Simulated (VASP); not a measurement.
Set up this calculation in VASP 6.6.1, as the native input.

```
Task                               : single point
Functional                         : HSE06
Potentials or basis                : VASP PAW PBE potentials, release 64 (In_d, O)
Cutoff                             : 520 eV
k mesh                             : 4 × 4 × 4
Occupations                        : gaussian, width 0.01 eV
Spin                               : no spin polarisation
Dipole correction                  : no
Grid for exact exchange (PRECFOCK) : Fast
Further INCAR settings             : ALGO = Normal; EDIFF = 1e-07; NBANDS = 55
Share of exact exchange            : 0.25
Screening parameter                : 0.2079 1/Å
```

The system is In2O3.

```
CELL_PARAMETERS angstrom
2.75382 1.58992 4.85434
-2.75382 1.58992 4.85434
0.00000 -3.17984 4.85434
ATOMIC_POSITIONS crystal
In 0.85704 0.85704 0.85704
In 0.35704 0.35704 0.35704
In 0.14296 0.14296 0.14296
In 0.64296 0.64296 0.64296
O 0.45339 0.04661 0.75000
O 0.04661 0.75000 0.45339
O 0.54661 0.95339 0.25000
O 0.25000 0.54661 0.95339
O 0.95339 0.25000 0.54661
O 0.75000 0.45339 0.04661
```

One way to write it, as run:

POSCAR

```
In2O3
1.0
    2.7538208590      1.5899192142      4.8543403845
   -2.7538208590      1.5899192142      4.8543403845
    0.0000000000     -3.1798384285      4.8543403845
In O
4 6
Direct
    0.8570396382      0.8570396382      0.8570396382
    0.3570396382      0.3570396382      0.3570396382
    0.1429603618      0.1429603618      0.1429603618
    0.6429603618      0.6429603618      0.6429603618
    0.4533861849      0.0466138151      0.7500000000
    0.0466138151      0.7500000000      0.4533861849
    0.5466138151      0.9533861849      0.2500000000
    0.2500000000      0.5466138151      0.9533861849
    0.9533861849      0.2500000000      0.5466138151
    0.7500000000      0.4533861849      0.0466138151
```

INCAR.step1

```
SYSTEM = In2O3
  ALGO = Normal
  EDIFF = 1E-5
  ENCUT = 520
  GGA = PE
  ISIF = 2
  ISMEAR = 0
  KPAR = 4
  LASPH = .TRUE.
  LCHARG = .FALSE.
  LREAL = .FALSE.
  LWAVE = .TRUE.
  NBANDS = 55
  NELM = 80
  PREC = Accurate
  SIGMA = 0.01
```

INCAR.step2

```
SYSTEM = In2O3
  ALGO = Normal
  EDIFF = 1E-7
  ENCUT = 520
  GGA = PE
  HFSCREEN = 0.2079
  ISIF = 2
  ISMEAR = 0
  ISTART = 1
  KPAR = 4
  LASPH = .TRUE.
  LCHARG = .FALSE.
  LHFCALC = .TRUE.
  LREAL = .FALSE.
  LWAVE = .FALSE.
  NBANDS = 55
  NELM = 80
  PREC = Accurate
  PRECFOCK = Fast
  SIGMA = 0.01
```

KPOINTS

```
k-points
0
G
  4 4 4
  0 0 0
```

Potentials or basis: VASP PAW PBE potentials, release 64 (In_d, O).

The run is started by

```bash
$ cat potpaw_PBE.64/In_d/POTCAR potpaw_PBE.64/O/POTCAR > POTCAR
$ cp INCAR.step1 INCAR
$ mpirun -np 4 vasp_std > vasp.out
$ cp INCAR.step2 INCAR
$ mpirun -np 4 vasp_std > vasp.out
```

Results of the run:

| Item | Value |
| --- | --- |
| Pressure | -0.3 GPa |
| Largest force | 0.029 eV/Å |
| Band gap on the k mesh | 2.73 eV |

Caveat: the PAW data sets were made with another functional, which shifts forces and pressure a little; spin-orbit coupling is left out, which moves the levels of the heavy elements.

Wall time 78 min on 4 MPI ranks on Intel(R) Xeon(R) 6975P-C (Granite Rapids), on a shared host, peak memory 0.5 GiB a rank.
